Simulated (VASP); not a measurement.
# Hf36N (a cell with a defect) in VASP: further runs, part 3 of 3

VASP 6.6.1. The steps go on from the part before.

## (6) Single point, PBE

File INCAR:

```
SYSTEM = Hf36N
PREC = Accurate
ENCUT = 520
EDIFF = 1E-7
ISMEAR = 1
SIGMA = 0.1
LREAL = Auto
LASPH = .TRUE.
NELM = 60
ALGO = Normal
ISIF = 2
LWAVE = .FALSE.
LCHARG = .FALSE.
GGA = PE
NBANDS = 206
LUSENCCL = .FALSE.
```

File KPOINTS:

```
Automatic mesh
0
G
  3 3 3
  0 0 0
```

File POSCAR:

```
Hf36N
1.0
    9.6169400400      0.0000000000      0.0000000000
   -4.8084700200      8.3285143800      0.0000000000
    0.0000000000      0.0000000000     10.1215442000
Hf N
36 1
Direct
    0.1097235900      0.2211858600      0.1248661900
    0.2228042200      0.1130942400      0.3738558900
    0.1131437600      0.2228613100      0.6270041100
    0.2210048200      0.1094443100      0.8759040600
    0.1097153000      0.5553006000      0.1262324100
    0.2227673800      0.4422796400      0.3738798500
    0.1098164000      0.5555971700      0.6274318000
    0.2210414800      0.4441531100      0.8759183700
    0.1096777200      0.8870632300      0.1261583700
    0.2209544600      0.7767763600      0.3750325800
    0.1097603600      0.8867706800      0.6273712500
    0.2218655000      0.7772367900      0.8759131700
    0.4440831800      0.2209754800      0.1248219500
    0.5554503700      0.1097126300      0.3734639600
    0.4423876000      0.2229580100      0.6269331200
    0.5553835500      0.1098292600      0.8745767700
    0.4440266700      0.5557748800      0.1248088200
    0.5519190500      0.4423279300      0.3736994000
    0.4424230200      0.5520162700      0.6269155200
    0.5555439000      0.4441020100      0.8759588600
    0.4434030900      0.8880958100      0.1249636200
    0.5554266800      0.7783674800      0.3733870200
    0.4441785100      0.8883940000      0.6257233200
    0.5553842000      0.7781913600      0.8745672100
    0.7771703200      0.2219557800      0.1250117400
    0.8868554200      0.1097569500      0.3733330300
    0.7768742800      0.2208946700      0.6256841000
    0.8870111700      0.1098705100      0.8747349800
    0.7782798100      0.5555422400      0.1260708000
    0.8883518900      0.4443411700      0.3751685200
    0.7782640000      0.5554517500      0.6273586200
    0.8879176700      0.4433696800      0.8758040200
    0.7771671500      0.8879096100      0.1249419800
    0.8883609000      0.7767458400      0.3751207900
    0.7768260400      0.8885736700      0.6256357200
    0.8878956300      0.7772680400      0.8757257600
    0.3325684900      0.3325839200      0.5003702400
```

Potentials or basis: VASP PAW PBE potentials, release 64 (Hf_pv, N).

Command:

```sh
$ cat potpaw_PBE.64/Hf_pv/POTCAR potpaw_PBE.64/N/POTCAR > POTCAR
$ mpirun -np 1 vasp_std > vasp.out
```

OUTCAR:

```text
SYSTEM = Hf36N
   PREC = Accurate
   ENCUT = 520
   EDIFF = 1E-7
   ISMEAR = 1
   LREAL = Auto
   LASPH = .TRUE.
   NELM = 60
   ISIF = 2
   GGA = PE

 ion  position               nearest neighbor table
   1  0.110  0.221  0.125-   6 3.12   2 3.12  26 3.13   8 3.13   4 3.13  28 3.14  33 3.20  25 3.20
                             9 3.21   5 3.21  17 3.22  13 3.22
   2  0.223  0.113  0.374-  37 2.23   1 3.12  13 3.12   9 3.14   3 3.15  15 3.15  18 3.17   6 3.17
                            11 3.18  26 3.21  14 3.22  10 3.23  34 3.23
   3  0.113  0.223  0.627-  37 2.23   4 3.12   8 3.12  28 3.14   6 3.15   2 3.15  15 3.17  19 3.17
                            26 3.18  11 3.22   7 3.22  27 3.22  35 3.22
   4  0.221  0.109  0.876-   3 3.12  15 3.12  11 3.13  13 3.13   1 3.13   9 3.14  12 3.20  36 3.20
                            16 3.21  28 3.21  20 3.22   8 3.22
   5  0.110  0.555  0.126-  10 3.12  30 3.12   6 3.13  12 3.14  32 3.14   8 3.14  29 3.19   9 3.19
                            25 3.20  21 3.20  17 3.21   1 3.21
   6  0.223  0.442  0.374-  37 2.23   1 3.12  17 3.12   5 3.13   3 3.15  19 3.15  18 3.17   2 3.17
                             7 3.18  26 3.21  22 3.22  10 3.23  30 3.23
   7  0.110  0.556  0.627-  12 3.12  32 3.12   8 3.12  10 3.15  30 3.15   6 3.18  11 3.19  31 3.19
                            23 3.21  27 3.21  19 3.22   3 3.22
[... 3065 lines left out ...]
    193       5.3188     -0.00000
    194       5.3939     -0.00000
 [bands above 194 left out]

------------------------ aborting loop because EDIFF is reached ----------------------------------------

  FORCE on cell =-STRESS in cart. coord.  units (eV):
  Direction    XX          YY          ZZ          XY          YZ          ZX
  --------------------------------------------------------------------------------------
  -------------------------------------------------------------------------------------
  Total        0.1377510      0.1668809      0.0212111     -0.0283532     -0.0019533     -0.0013966
  in kB        0.2722413      0.3298117      0.0419202     -0.0560352     -0.0038604     -0.0027601
  external PRESSURE =       0.2146578 kB  Pullay stress =       0.0000000 kB

 VOLUME and BASIS-vectors are now :
 -----------------------------------------------------------------------------
  energy-cutoff  :      520.00
  volume of cell :      810.68
      direct lattice vectors                 reciprocal lattice vectors
     9.616940040  0.000000000  0.000000000     0.103983179  0.060034717 -0.000000000
    -4.808470020  8.328514380  0.000000000     0.000000000  0.120069433  0.000000000
     0.000000000  0.000000000 10.121544200     0.000000000 -0.000000000  0.098799154

 POSITION                                       TOTAL-FORCE (eV/Angst)
 -----------------------------------------------------------------------------------
     -0.00836      1.84215      1.26384        -0.051567     -0.029525      0.078495
      1.59888      0.94191      3.78400         0.000848      0.016047      0.026101
      0.01647      1.85610      6.34625         0.013945      0.006763     -0.028702
      1.59913      0.91151      8.86550         0.000513     -0.051324     -0.077832
     -1.61502      4.62483      1.27767         0.005377     -0.000918      0.015046
      0.01565      3.68353      3.78424         0.013672     -0.006072      0.025202
[... 29 lines left out ...]
      4.80137      6.47349      8.86370        -0.005467      0.004250     -0.031609
      1.59907      2.76993      5.06452        -0.000973     -0.001344      0.000045
 -----------------------------------------------------------------------------------
    total drift:                                0.002948      0.004361      0.013748

  FREE ENERGIE OF THE ION-ELECTRON SYSTEM (eV)
  ---------------------------------------------------
  free  energy   TOTEN  =      -369.5809868847 eV

  energy  without entropy=     -369.5790379897  energy(sigma->0) =     -369.58033725
```

OSZICAR:

```text
N       E                     dE             d eps       ncg     rms          rms(c)
DAV:   1     0.193614707072E+04    0.19361E+04   -0.20250E+05  5832   0.170E+03
DAV:   2    -0.203342779818E+03   -0.21395E+04   -0.20828E+04  6324   0.448E+02
DAV:   3    -0.372987044401E+03   -0.16964E+03   -0.16119E+03  7496   0.682E+01
[... 13 lines left out ...]
DAV:  17    -0.369580990735E+03    0.15332E-05   -0.16285E-05  6984   0.831E-03    0.395E-02
DAV:  18    -0.369580987966E+03    0.27685E-05   -0.24675E-06  6552   0.320E-03    0.178E-02
DAV:  19    -0.369580986676E+03    0.12903E-05   -0.23720E-06  5704   0.390E-03    0.625E-03
DAV:  20    -0.369580986837E+03   -0.16055E-06   -0.10982E-06  6928   0.254E-03    0.384E-03
DAV:  21    -0.369580986885E+03   -0.47976E-07   -0.13246E-07  4168   0.763E-04
   1 F= -.36958099E+03 E0= -.36958034E+03  d E =-.194890E-02
```

It took 12 min on 1 × NVIDIA H100 80GB with 1 thread of AMD EPYC 7R13 (Zen 3), shared host; peak memory 2.5 GiB.

Results:

| Item | Value |
| --- | --- |
| Free energy | -369.5810 eV |
| Pressure | 0.0 GPa |
| Largest force | 0.098 eV/Å |
| Band gap on the k mesh | zero (an odd number of electrons rules out a gap without spin polarisation) |

Forces on the atoms (eV/Å):
```
Hf  -0.052 -0.030  0.078
Hf   0.001  0.016  0.026
Hf   0.014  0.007 -0.029
Hf   0.001 -0.051 -0.078
Hf   0.005 -0.001  0.015
Hf   0.014 -0.006  0.025
Hf   0.012 -0.011  0.037
Hf  -0.048  0.028 -0.079
Hf   0.004  0.006  0.019
Hf   0.046  0.029 -0.047
Hf  -0.001  0.018  0.038
Hf   0.004  0.003 -0.034
Hf   0.047 -0.025  0.080
Hf  -0.015  0.009 -0.040
Hf  -0.013  0.005 -0.027
Hf  -0.005  0.005 -0.018
Hf   0.003  0.054  0.081
Hf  -0.009 -0.010  0.027
Hf  -0.006 -0.011 -0.025
Hf   0.050  0.027 -0.078
Hf  -0.007 -0.006  0.033
Hf  -0.001 -0.016 -0.037
Hf  -0.046 -0.027  0.046
Hf  -0.001 -0.006 -0.017
Hf   0.002  0.009  0.032
Hf   0.015  0.008 -0.038
Hf  -0.004  0.058  0.050
Hf   0.006  0.002 -0.022
Hf  -0.009 -0.008  0.023
Hf   0.003 -0.058 -0.051
Hf  -0.014 -0.009  0.039
Hf   0.002 -0.010 -0.033
Hf   0.008 -0.001  0.034
Hf  -0.048  0.029 -0.050
Hf   0.048 -0.029  0.051
Hf  -0.005  0.004 -0.032
N   -0.001 -0.001  0.000
```

Caveat: spin-orbit coupling is left out, which moves the levels of the heavy elements.

## (7) The runs side by side

| cell | k mesh | gap on the mesh (eV) | pressure (GPa) | largest force (eV/Å) |
| --- | --- | --- | --- | --- |
| as given, atomic positions A | 2 × 2 × 2 | none | 0.2 | 0.07 |
| as given, atomic positions B | 2 × 2 × 2 | none | 0.2 | 0.07 |
| as given, atomic positions A | 3 × 3 × 3 | none | 0.0 | 0.10 |

Alike in all rows: task single point; level PBE; potentials or basis VASP PAW PBE potentials, release 64 (Hf_pv, N); no spin polarisation; cutoff (eV) 520; smearing methfessel-paxton 0.1 eV.

Caveats: some runs use coarse meshes; spin-orbit coupling is left out, which moves the levels of the heavy elements.

Absolute energies hang on the potentials; compare differences alone.
